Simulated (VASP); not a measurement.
**H16SO10: single point with PBEsol**

H16SO10:

```
O H S
1.0
     7.01629    0.00000    0.00000
     0.00000    7.01629    0.00000
     0.00000    0.00000    7.01629
O H S
10 16 1
Direct
  0.38573 0.65560 0.97462
  0.82871 0.90266 0.06572
  0.33362 0.89475 0.26557
  0.25777 0.94097 0.67299
  0.67497 0.29564 0.01911
  0.08831 0.42265 0.92714
  0.96423 0.71988 0.75395
  0.47127 0.53114 0.57657
  0.34139 0.30935 0.20706
  0.07364 0.17106 0.39390
  0.46215 0.56680 0.04364
  0.26805 0.58964 0.92972
  0.86111 0.86442 0.19758
  0.80421 0.04095 0.09663
  0.45952 0.92887 0.30446
  0.37102 0.79677 0.13273
  0.33210 0.87342 0.77230
  0.28147 0.88410 0.55189
  0.58001 0.24234 0.10519
  0.61765 0.38760 0.92039
  0.10359 0.32383 0.81348
  0.98626 0.51199 0.84099
  0.06632 0.80937 0.69170
  0.87700 0.81744 0.81354
  0.44209 0.40717 0.56567
  0.54480 0.58507 0.46649
  0.17303 0.18156 0.21020
```

```json
{"Program": "VASP 6.6.1", "Task": "single point", "Functional": "PBEsol", "Potentials or basis": "VASP PAW PBE potentials, release 64 (O, H, S)", "Cutoff": "520 eV", "k mesh": "1 × 1 × 1", "Occupations": "fermi-dirac, width 0.05 eV", "Spin": "no spin polarisation"}
```

```
Pressure      : -1.7 GPa
Largest force : 6.163 eV/Å
```

Forces on the atoms (eV/Å):
```
O    0.009  2.310  0.071
O   -0.432  1.488  1.795
O    0.032 -1.943 -2.236
O   -0.264  0.550  1.690
O    0.422  1.096 -1.362
O   -1.582 -0.663 -4.455
O   -0.410  1.713 -0.811
O    1.796  5.892  0.203
O   -0.664 -0.769  0.391
O    0.185  0.285 -0.822
H    0.474 -1.140  0.504
H   -0.570 -0.798  0.319
H    0.205 -0.538 -0.672
H    0.080 -0.642 -1.152
H    1.128  0.615  0.429
H   -1.270  0.894  1.349
H   -0.056 -0.065 -0.620
H    0.596 -0.661 -1.364
H   -0.915  0.660 -0.342
H    0.519 -1.704  1.470
H    0.105  1.422  2.366
H    1.940 -0.310  1.874
H   -0.626 -0.979  0.908
H    0.671 -1.149  0.037
H   -0.939 -4.715 -1.230
H   -0.855 -1.289  1.040
S    0.419  0.443  0.618
```

Stress tensor (GPa, compression positive):
```
-0.05  0.46 -0.03
 0.46 -1.14  0.37
-0.03  0.37 -3.94
```

Levels at points of the mesh, in eV from the Fermi level:
```tsv
k point	band 38	band 39	band 40	band 41	band 42	band 43	band 44	band 45
(0.00, 0.00, 0.00)	-1.88	-1.81	-1.43	-1.19	2.20	3.06	5.38	5.69
```

Wall time 55 s on 1 thread of Intel Xeon 8481C, with other jobs on the host, peak memory 0.39 GiB.

Caveat: the k points lie up to 0.90 Å⁻¹ apart, too coarse for converged energies, forces and pressures; the PAW data sets were made with another functional, which shifts forces and pressure a little.
